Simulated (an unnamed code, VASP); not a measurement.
SnO2 in VASP and in the unnamed code

INCAR

```
SYSTEM = SnO2
ALGO = Normal
EDIFF = 1E-7
ENCUT = 520
GGA = PS
ISIF = 2
ISMEAR = 0
LASPH = .True.
LCHARG = .True.
LELF = .True.
LREAL = .False.
LVHAR = .True.
LWAVE = .False.
NBANDS = 35
NELM = 100
PREC = Accurate
SIGMA = 0.05
```

File KPOINTS:

```
k-points
0
Gamma
  6 6 8
  0 0 0
```

File POSCAR:

```
SnO2
1.0
    4.7687243422      0.0000000000      0.0000000000
    0.0000000000      4.7687243422      0.0000000000
    0.0000000000      0.0000000000      3.2113691866
Sn O
2 4
Direct
    0.0000000000      0.0000000000      0.0000000000
    0.5000000000      0.5000000000      0.5000000000
    0.2841301969      0.3284659379      0.0000000000
    0.2158698031      0.8284659379      0.5000000000
    0.7158698031      0.6715340621      0.0000000000
    0.7841301969      0.1715340621      0.5000000000
```

Input for the unnamed code:

```yaml
crystal:
  lattice:
    - [4.7687243422, 0.0, 0.0]
    - [0.0, 4.7687243422, 0.0]
    - [0.0, 0.0, 3.2113691866]
  atoms:
    - { symbol: Sn, position: [0.0, 0.0, 0.0] }
    - { symbol: Sn, position: [0.5, 0.5, 0.5] }
    - { symbol: O, position: [0.2841301969, 0.3284659379, 0.0] }
    - { symbol: O, position: [0.2158698031, 0.8284659379, 0.5] }
    - { symbol: O, position: [0.7158698031, 0.6715340621, 0.0] }
    - { symbol: O, position: [0.7841301969, 0.1715340621, 0.5] }
basis:
  ecutwfc: 520.0
kpoints:
  mp_grid: { grid: [6, 6, 8] }
hamiltonian:
  xc: pbesol
  pseudopotentials: { kind: paw, paw: { folder: soft_1 } }
scf:
  occupations: { method: gaussian, width: 0.05 }
output:
  forces: true
  stress: true
  eigenvalues: true
```

Change from the starting cell: mode 4 frozen in at -0.149 Å and mode 5 at +0.000 Å (largest displacements).

Alike in both runs: task single point; functional PBEsol; k mesh 6 × 6 × 8; occupations gaussian, width 0.05 eV; no spin polarisation.

|  | VASP | unnamed code |
| --- | --- | --- |
| version | VASP 6.6.1 | unnamed code |
| potentials or method | VASP PAW PBE potentials, release 64 (Sn_d, O) | scalar-relativistic, plane waves, PAW |
| plane-wave cutoff (eV) | 520 | 520 |
| valence electrons in the cell | 52 | 52 |

The unnamed code gave:

* gap on the k mesh at the Fermi level (eV): 1.11
* least direct gap on the mesh (eV): 1.11
* pressure (GPa): -1.0
* traceless stress, the component that is largest in VASP (GPa): -0.78
* rms of the force components (eV/Å): 0.063

Task: What did VASP give for the same quantities?

Result: gap on the k mesh at the Fermi level (eV): 1.10; least direct gap on the mesh (eV): 1.10; pressure (GPa): -0.3; traceless stress, the component that is largest in VASP (GPa): -0.88; rms of the force components (eV/Å): 0.057.

VASP's potentials were made for PBE, not for PBEsol, and the unnamed code warns of the same on its side. Atom by atom the forces differ by 0.010 eV/Å (rms over components).

Time and hardware:

- unnamed code: 15 s of wall time on 2 threads of an Arm Neoverse N1, started by `dft run input.yaml --threads 2 --pin off --max-ram 4096MiB --backend cpu --events-out ev --progress --plain --runs-dir out`.

Each time is that of a single run on a host shared with other jobs, which can slow it. A run may also have computed things that aren't shown. The unnamed code was a development build.
